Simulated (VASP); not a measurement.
# TePtS3 (Pm-3m) in VASP: notebook

Runs on TePtS3. Level: PBE. Tasks: single point.

Program: VASP 6.6.1. These are calculated values, not measurements. Logs are shortened: lines on timing, memory, paths and dates and some standing lists are left out, and cuts for length are marked.

### 1 The cell of the first run

It takes space group Pm-3m (No. 221, cubic). The conventional cell has a = 4.709 Å, b = 4.709 Å, c = 4.709 Å, α = 90.00°, β = 90.00°, γ = 90.00°. Within 4.4 Å of Te (site symmetry m-3m) lie 12 S at 3.33 Å and 8 Pt at 4.08 Å. Pt (site symmetry m-3m) has 6 S at 2.35 Å within 3.1 Å. S (site symmetry 4/mmm) has 2 Pt at 2.35 Å within 3.1 Å.

The cell was generated, and may not be a known phase.

### 2 Single point, PBE

INCAR reads:

```
PREC = Accurate
ENCUT = 520
EDIFF = 1E-6
ISMEAR = 0
SIGMA = 0.1
LREAL = F
LASPH = T
NELM = 80
ALGO = Normal
ISIF = 2
LWAVE = F
LCHARG = F
GGA = PE
NBANDS = 25
```

KPOINTS reads:

```
Automatic mesh
0
Gamma
  4 4 4
```

POSCAR reads:

```
TePtS3
1.0
    4.7088368237      0.0000000000      0.0000000000
    0.0000000000      4.7088368237      0.0000000000
    0.0000000000      0.0000000000      4.7088368237
Te Pt S
1 1 3
Direct
    0.0000000000      0.0000000000      0.0000000000
    0.5000000000      0.5000000000      0.5000000000
    0.5000000000      0.0000000000      0.5000000000
    0.0000000000      0.5000000000      0.5000000000
    0.5000000000      0.5000000000      0.0000000000
```

Potentials or basis: VASP PAW PBE potentials, release 64 (Te, Pt, S).

On the command line:

```
$ cat potpaw_PBE.64/Te/POTCAR potpaw_PBE.64/Pt/POTCAR potpaw_PBE.64/S/POTCAR > POTCAR
$ mpirun -np 1 vasp_std > vasp.out
```

OUTCAR:

```text
PREC = Accurate
   ENCUT = 520
   EDIFF = 1E-6
   ISMEAR = 0
   LREAL = F
   LASPH = T
   NELM = 80
   ISIF = 2
   GGA = PE

 ion  position               nearest neighbor table
   1  0.000  0.000  0.000-
   2  0.500  0.500  0.500-   3 2.35   4 2.35   5 2.35   5 2.35   3 2.35   4 2.35
   3  0.500  0.000  0.500-   2 2.35   2 2.35
   4  0.000  0.500  0.500-   2 2.35   2 2.35
   5  0.500  0.500  0.000-   2 2.35   2 2.35

  LATTYP: Found a simple cubic cell.
 ALAT       =     4.7088368237

  Lattice vectors:

 A1 = (   4.7088368237,   0.0000000000,   0.0000000000)
 A2 = (   0.0000000000,   4.7088368237,   0.0000000000)
 A3 = (   0.0000000000,   0.0000000000,   4.7088368237)

Analysis of symmetry for initial positions (statically):
=====================================================================
 Subroutine PRICEL returns:
 Original cell was already a primitive cell.

 Routine SETGRP: Setting up the symmetry group for a
 simple cubic supercell.

 Subroutine GETGRP returns: Found 48 space group operations
 (whereof 48 operations were pure point group operations)
 out of a pool of 48 trial point group operations.

The static configuration has the point symmetry O_h .

Analysis of symmetry for dynamics (positions and initial velocities):
=====================================================================
 Subroutine PRICEL returns:
 Original cell was already a primitive cell.

 Routine SETGRP: Setting up the symmetry group for a
 simple cubic supercell.

 Subroutine GETGRP returns: Found 48 space group operations
 (whereof 48 operations were pure point group operations)
 out of a pool of 48 trial point group operations.

The dynamic configuration has the point symmetry O_h .

 Subroutine INISYM returns: Found 48 space group operations
 (whereof 48 operations are pure point group operations),
 and found     1 'primitive' translations

----------------------------------------------------------------------------------------

                                     Primitive cell

  volume of cell :     104.4097

  direct lattice vectors                    reciprocal lattice vectors
     4.708836824  0.000000000  0.000000000     0.212366671  0.000000000  0.000000000
     0.000000000  4.708836824  0.000000000     0.000000000  0.212366671  0.000000000
     0.000000000  0.000000000  4.708836824     0.000000000  0.000000000  0.212366671

  length of vectors
     4.708836824  4.708836824  4.708836824     0.212366671  0.212366671  0.212366671

  position of ions in fractional coordinates (direct lattice)
     0.000000000  0.000000000  0.000000000
     0.500000000  0.500000000  0.500000000
     0.500000000  0.000000000  0.500000000
     0.000000000  0.500000000  0.500000000
     0.500000000  0.500000000  0.000000000

  ion indices of the primitive-cell ions
   primitive index   ion index
                 1           1
                 2           2
                 3           3
                 4           4
                 5           5

----------------------------------------------------------------------------------------

 KPOINTS: Automatic mesh

Automatic generation of k-mesh.
 Grid dimensions read from file:
 generate k-points for:    4    4    4

 Generating k-lattice:

  Cartesian coordinates                     Fractional coordinates (reciprocal lattice)
     0.053091668  0.000000000  0.000000000     0.250000000  0.000000000  0.000000000
     0.000000000  0.053091668  0.000000000     0.000000000  0.250000000  0.000000000
     0.000000000  0.000000000  0.053091668     0.000000000  0.000000000  0.250000000

  Length of vectors
     0.053091668  0.053091668  0.053091668

  Shift w.r.t. Gamma in fractional coordinates (k-lattice)
     0.000000000  0.000000000  0.000000000

 Subroutine IBZKPT returns following result:
 ===========================================

 Found     10 irreducible k-points:

 Following reciprocal coordinates:
            Coordinates               Weight
  0.000000  0.000000  0.000000      1.000000
  0.250000  0.000000  0.000000      6.000000
  0.500000  0.000000  0.000000      3.000000
  0.250000  0.250000  0.000000     12.000000
  0.500000  0.250000  0.000000     12.000000
  0.500000  0.500000  0.000000      3.000000
  0.250000  0.250000  0.250000      8.000000
  0.500000  0.250000  0.250000     12.000000
  0.500000  0.500000  0.250000      6.000000
  0.500000  0.500000  0.500000      1.000000
   k-points           NKPTS =     10   k-points in BZ     NKDIM =     10   number of bands    NBANDS=     25
   number of dos      NEDOS =    301   number of ions     NIONS =      5
   total plane-waves  NPLWV =  46656
   dimension x,y,z NGX =    36 NGY =   36 NGZ =   36
   dimension x,y,z NGXF=    72 NGYF=   72 NGZF=   72
   ions per type =               1   1   3
   NGX,Y,Z   is equivalent  to a cutoff of  12.71, 12.71, 12.71 a.u.
   NGXF,Y,Z  is equivalent  to a cutoff of  25.42, 25.42, 25.42 a.u.
 SYSTEM =  unknown system
   PREC   = accura    normal or accurate (medium, high low for compatibility)
   ISTART =      0    job   : 0-new  1-cont  2-samecut
   ICHARG =      2    charge: 1-file 2-atom 10-const
   ISPIN  =      1    spin polarized calculation?
   LNONCOLLINEAR =      F non collinear calculations
   LSORBIT =      F    spin-orbit coupling
   LASPH  =      T    aspherical Exc in radial PAW
   ENCUT  =  520.0 eV  38.22 Ry    6.18 a.u.   8.76  8.76  8.76*2*pi/ulx,y,z
   NELM   =     80;   NELMIN=  2; NELMDL= -5     # of ELM steps
   EDIFF  = 0.1E-05   stopping-criterion for ELM
   LREAL  =      F    real-space projection
   EDIFFG = 0.1E-04   stopping-criterion for IOM
   NSW    =      0    number of steps for IOM
   IBRION =     -1    ionic relax: 0-MD 1-quasi-New 2-CG
   NFREE  =      0    steps in history (QN), initial steepest desc. (CG)
   ISIF   =      2    stress and relaxation
   ISYM   =      2    0-nonsym 1-usesym 2-fastsym
   POTIM  = 0.5000    time-step for ionic-motion
   TEBEG  =    0.0;   TEEND  =   0.0 temperature during run
   PSTRESS=    0.0 pullay stress
   NELECT =      34.0000    total number of electrons
   NUPDOWN=      -1.0000    fix difference up-down
   EMIN   =  10.00;   EMAX   =-10.00  energy-range for DOS
   EFERMI =   0.00;   METHOD = LEGACY
   ISMEAR =     0;   SIGMA  =   0.10  broadening in eV -4-tet -1-fermi 0-gaus
   EFERMI_NEDOS =   21; number of points for ismear=-14 and -15
   IALGO  =     38    algorithm
   IMIX   =      4    mixing-type and parameters
     AMIX     =   0.40;   BMIX     =  1.00
     AMIX_MAG =   1.60;   BMIX_MAG =  1.00
  volume/ion in A,a.u.               =      20.88       140.92
  Fermi-wavevector in a.u.,A,eV,Ry     =   1.126300  2.128399 17.259700  1.268552
  Thomas-Fermi vector in A             =   2.262981
   LORBIT       =      0    0 simple, 1 ext, 2 COOP (PROOUT), +10 PAW based schemes
   GGA     = PE    functional components
   LHFCALC =     F    Hartree Fock is set to
   AEXX    =    0.0000 exact exchange contribution
   IVDW    =     0    specifies the selected vdW correction
   LEPSILON=     F    determine dielectric tensor
   LRPA    =     F    only Hartree local field effects (RPA)
 non-spin polarized calculation
 Gauss-broadening in eV      SIGMA  =   0.10
  energy-cutoff  :      520.00
  volume of cell :      104.41
 maximum number of plane-waves:      2832
 NGX is ok and might be reduce to    36

 number of electron      34.0000009 magnetization

 Free energy of the ion-electron system (eV)
  ---------------------------------------------------
  ext. energy  EPLUGINS =         0.00000000
  ---------------------------------------------------
  free energy    TOTEN  =       -19.67940620 eV

  energy without entropy =      -19.65287589  energy(sigma->0) =      -19.66614104

 E-fermi :   6.1583     XC(G=0): -10.3766

 val. band max:        6.1520768058   @ k =   0.5000   0.2500   0.0000
 cond. band min:       6.1952395871   @ k =   0.5000   0.5000   0.0000
 fundamental gap:      0.0431627813
 Fermi energy:         6.1582921113

 k-point     1 :       0.0000    0.0000    0.0000
  band No.  band energies     occupation
      1      -8.3033      2.00000
      2      -6.2915      2.00000
      3      -6.2915      2.00000
      4      -3.9829      2.00000
      5       1.1945      2.00000
      6       1.1945      2.00000
[... 17 lines left out ...]
     24      11.2336      0.00000
     25      13.3378      0.00000

 k-point     2 :       0.2500    0.0000    0.0000
  band No.  band energies     occupation
      1      -8.0122      2.00000
      2      -6.3612      2.00000
      3      -6.2759      2.00000
      4      -4.1443      2.00000
      5       0.2895      2.00000
      6       1.2500      2.00000
[... 17 lines left out ...]
     24      12.3833      0.00000
     25      13.4194      0.00000

 k-point     3 :       0.5000    0.0000    0.0000
  band No.  band energies     occupation
      1      -7.5556      2.00000
      2      -6.6623      2.00000
      3      -6.2602      2.00000
      4      -4.1396      2.00000
      5      -0.7172      2.00000
      6       1.2876      2.00000
[... 17 lines left out ...]
     24      13.9316      0.00000
     25      13.9707      0.00000

 k-point     4 :       0.2500    0.2500    0.0000
  band No.  band energies     occupation
      1      -7.7241      2.00000
      2      -6.3071      2.00000
      3      -6.2948      2.00000
      4      -4.3243      2.00000
      5       0.2995      2.00000
      6       0.3239      2.00000
[... 17 lines left out ...]
     24      13.2693      0.00000
     25      14.5060      0.00000
[... 85 lines left out ...]
 k-point     8 :       0.5000    0.2500    0.2500
  band No.  band energies     occupation
      1      -6.9898      2.00000
      2      -6.3794      2.00000
      3      -6.2285      2.00000
      4      -4.4724      2.00000
      5      -0.8207      2.00000
      6       0.2678      2.00000
[... 17 lines left out ...]
     24      14.1910      0.00000
     25      14.4314      0.00000

 k-point     9 :       0.5000    0.5000    0.2500
  band No.  band energies     occupation
      1      -6.6028      2.00000
      2      -6.2379      2.00000
      3      -6.2379      2.00000
      4      -4.5798      2.00000
      5      -1.2085      2.00000
      6      -0.4187      2.00000
[... 17 lines left out ...]
     24      13.3262      0.00000
     25      15.2652      0.00000

 k-point    10 :       0.5000    0.5000    0.5000
  band No.  band energies     occupation
      1      -6.1848      2.00000
      2      -6.1848      2.00000
      3      -6.1848      2.00000
      4      -4.4425      2.00000
      5      -1.6544      2.00000
      6      -0.4132      2.00000
[... 17 lines left out ...]
     24      12.1898      0.00000
     25      14.4351      0.00000

------------------------ aborting loop because EDIFF is reached ----------------------------------------

  FORCE on cell =-STRESS in cart. coord.  units (eV):
  Direction    XX          YY          ZZ          XY          YZ          ZX
  --------------------------------------------------------------------------------------
  -------------------------------------------------------------------------------------
  Total       -0.2108225     -0.2108225     -0.2108225      0.0000000      0.0000000     -0.0000000
  in kB       -3.2350912     -3.2350912     -3.2350912      0.0000000      0.0000000     -0.0000000
  external PRESSURE =      -3.2350912 kB  Pullay stress =       0.0000000 kB

 VOLUME and BASIS-vectors are now :
 -----------------------------------------------------------------------------
  energy-cutoff  :      520.00
  volume of cell :      104.41
      direct lattice vectors                 reciprocal lattice vectors
     4.708836824  0.000000000  0.000000000     0.212366671  0.000000000  0.000000000
     0.000000000  4.708836824  0.000000000     0.000000000  0.212366671  0.000000000
     0.000000000  0.000000000  4.708836824     0.000000000  0.000000000  0.212366671

 POSITION                                       TOTAL-FORCE (eV/Angst)
 -----------------------------------------------------------------------------------
      0.00000      0.00000      0.00000         0.000000      0.000000      0.000000
      2.35442      2.35442      2.35442         0.000000      0.000000      0.000000
      2.35442      0.00000      2.35442         0.000000      0.000000      0.000000
      0.00000      2.35442      2.35442         0.000000      0.000000      0.000000
      2.35442      2.35442      0.00000         0.000000      0.000000      0.000000
 -----------------------------------------------------------------------------------
    total drift:                                0.000000      0.000000      0.000000

  FREE ENERGIE OF THE ION-ELECTRON SYSTEM (eV)
  ---------------------------------------------------
  free  energy   TOTEN  =       -19.6794061995 eV

  energy  without entropy=      -19.6528758874  energy(sigma->0) =      -19.66614104
```

Wall time 18 s (1 thread of Intel Xeon Platinum 8488C (Sapphire Rapids), shared host); peak memory 0.21 GiB.

What came out:

* Free energy: -19.6794 eV
* Pressure: -0.3 GPa
* Band gap on the k mesh: zero (bands 17 and 18 overlap by 3.61 eV)

Caveat: spin-orbit coupling is left out, which moves the levels of the heavy elements.

### 3 Single point, PBE

This run uses another cell than the first one, of 23.34 Å³/atom.

INCAR reads:

```
PREC     = Accurate       # precision mode
ENCUT    = 520            # plane-wave cutoff, eV
EDIFF    = 1E-6           # SCF threshold, eV
ISMEAR   = 0              # smearing method
SIGMA    = 0.1            # smearing width, eV
LREAL    = F              # projectors in reciprocal space
LASPH    = T              # aspherical terms in the spheres
NELM     = 60             # most SCF steps
ALGO     = Normal         # electronic algorithm
ISIF     = 2              # what is computed and relaxed
LWAVE    = F              # write WAVECAR
LCHARG   = F              # write CHGCAR
GGA      = PE             # functional
NBANDS   = 25             # bands
```

KPOINTS is that of step 2.

Changes to POSCAR since step 2:

```diff
@@ -2,5 +2,5 @@
 1.0
-    4.7088368237      0.0000000000      0.0000000000
-    0.0000000000      4.7088368237      0.0000000000
-    0.0000000000      0.0000000000      4.7088368237
+    4.8868412100      0.0000000000      0.0000000000
+    0.0000000000      4.8868412100      0.0000000000
+    0.0000000000      0.0000000000      4.8868412100
 Te Pt S
```

Potentials or basis: VASP PAW PBE potentials, release 64 (Te, Pt, S).

On the command line:

```
$ cat potpaw_PBE.64/Te/POTCAR potpaw_PBE.64/Pt/POTCAR potpaw_PBE.64/S/POTCAR > POTCAR
$ mpirun -np 1 vasp_std > vasp.out
```

OUTCAR:

```text
PREC = Accurate
   ENCUT = 520
   EDIFF = 1E-6
   ISMEAR = 0
   LREAL = F
   LASPH = T
   NELM = 60
   ISIF = 2
   GGA = PE

 ion  position               nearest neighbor table
   1  0.000  0.000  0.000-
   2  0.500  0.500  0.500-   3 2.44   4 2.44   5 2.44   5 2.44   3 2.44   4 2.44
   3  0.500  0.000  0.500-   2 2.44   2 2.44
   4  0.000  0.500  0.500-   2 2.44   2 2.44
   5  0.500  0.500  0.000-   2 2.44   2 2.44
[... 465 lines left out ...]
  Direction    XX          YY          ZZ          XY          YZ          ZX
  --------------------------------------------------------------------------------------
  -------------------------------------------------------------------------------------
  Total       -5.7691214     -5.7691214     -5.7691214      0.0000000      0.0000000     -0.0000000
  in kB      -79.2018964    -79.2018964    -79.2018964      0.0000000      0.0000000     -0.0000000
  external PRESSURE =     -79.2018964 kB  Pullay stress =       0.0000000 kB

 VOLUME and BASIS-vectors are now :
 -----------------------------------------------------------------------------
  energy-cutoff  :      520.00
  volume of cell :      116.70
      direct lattice vectors                 reciprocal lattice vectors
     4.886841210  0.000000000  0.000000000     0.204631163  0.000000000  0.000000000
     0.000000000  4.886841210  0.000000000     0.000000000  0.204631163  0.000000000
     0.000000000  0.000000000  4.886841210     0.000000000  0.000000000  0.204631163

 POSITION                                       TOTAL-FORCE (eV/Angst)
 -----------------------------------------------------------------------------------
      0.00000      0.00000      0.00000         0.000000      0.000000      0.000000
      2.44342      2.44342      2.44342         0.000000      0.000000      0.000000
      2.44342      0.00000      2.44342         0.000000      0.000000      0.000000
      0.00000      2.44342      2.44342         0.000000      0.000000      0.000000
      2.44342      2.44342      0.00000         0.000000      0.000000      0.000000
 -----------------------------------------------------------------------------------
    total drift:                                0.000000      0.000000      0.000000

  FREE ENERGIE OF THE ION-ELECTRON SYSTEM (eV)
  ---------------------------------------------------
  free  energy   TOTEN  =       -19.3290509312 eV

  energy  without entropy=      -19.3018472386  energy(sigma->0) =      -19.31544908
```

stdout:

```text
POSCAR found type information on POSCAR TePtS
 POSCAR found :  3 types and       5 ions
 scaLAPACK will be used
 LDA part: xc-table for (Slater+PW92), standard interpolation
 POSCAR, INCAR and KPOINTS ok, starting setup
 FFT: planning ... GRIDC
 FFT: planning ... GRID_SOFT
 FFT: planning ... GRID
 WAVECAR not read
 entering main loop
```

Wall time 16 s (1 thread of Intel Xeon Platinum 8488C (Sapphire Rapids), shared host); peak memory 0.22 GiB.

Results:

| Quantity | Value |
| --- | --- |
| Free energy | -19.3291 eV |
| Pressure | -7.9 GPa |
| Band gap on the k mesh | zero (bands 17 and 18 overlap by 2.94 eV) |

Caveat: the cell stands under tension; spin-orbit coupling is left out, which moves the levels of the heavy elements.

The gap in the log of VASP goes by the Fermi energy; the results here count the filled bands.